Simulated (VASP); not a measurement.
Wanted: the native input for a VASP 6.6.1 run.

- Task: single point
- Functional: PBE
- Potentials or basis: VASP PAW PBE potentials, release 64 (Zn, Se, S)
- Cutoff: 520 eV
- k mesh: 12 × 12 × 2
- Occupations: gaussian, width 0.02 eV
- Spin: no spin polarisation
- Dipole correction: no
- Further INCAR settings: ALGO = Normal; EDIFF = 1e-06; NBANDS = 46

The structure of Zn4SeS3 lies in POSCAR:

```
Zn4SeS3
1.0
    3.8545585150     -0.0000000286      0.0000000000
   -1.9272792327      3.3381456086      0.0000000000
    0.0000000000      0.0000000000     12.6667294468
Zn Se S
4 1 3
Direct
    0.6666666667      0.3333333333      0.0000700611
    0.6666666667      0.3333333333      0.5115488757
    0.0000000000      0.0000000000      0.2442959911
    0.0000000000      0.0000000000      0.7552909651
    0.0000000000      0.0000000000      0.4381891582
    0.6666666667      0.3333333333      0.1849606203
    0.6666666667      0.3333333333      0.6954876607
    0.0000000000      0.0000000000      0.9401566679
```

One way to write it, as run:

INCAR

```
SYSTEM = Zn4SeS3
ALGO     = Normal         ! electronic algorithm
EDIFF    = 1E-6           ! SCF threshold, eV
ENCUT    = 520            ! plane-wave cutoff, eV
GGA      = PE             ! functional
ISIF     = 2              ! what is computed and relaxed
ISMEAR   = 0              ! smearing method
LASPH    = .TRUE.         ! aspherical terms in the spheres
LCHARG   = .FALSE.        ! write CHGCAR
LREAL    = .FALSE.        ! projectors in reciprocal space
LWAVE    = .FALSE.        ! write WAVECAR
NBANDS   = 46             ! bands
NELM     = 60             ! most SCF steps
PREC     = Accurate       ! precision mode
SIGMA    = 0.02           ! smearing width, eV
```

KPOINTS

```
k-points
0
G
  12 12 2
  0 0 0
```

Potentials or basis: VASP PAW PBE potentials, release 64 (Zn, Se, S).

Command:

```console
$ cat potpaw_PBE.64/Zn/POTCAR potpaw_PBE.64/Se/POTCAR potpaw_PBE.64/S/POTCAR > POTCAR
$ mpirun -np 1 vasp_std > vasp.out
```

It gave:

```yaml
Pressure: 2.3 GPa
Largest_force: 0.008 eV/Å
Band_gap_on_the_k_mesh: 1.63 eV
```

It took 3.8 min on 1 thread of AMD EPYC 9R14 (Zen 4), with other jobs on the host, peak memory 0.39 GiB.
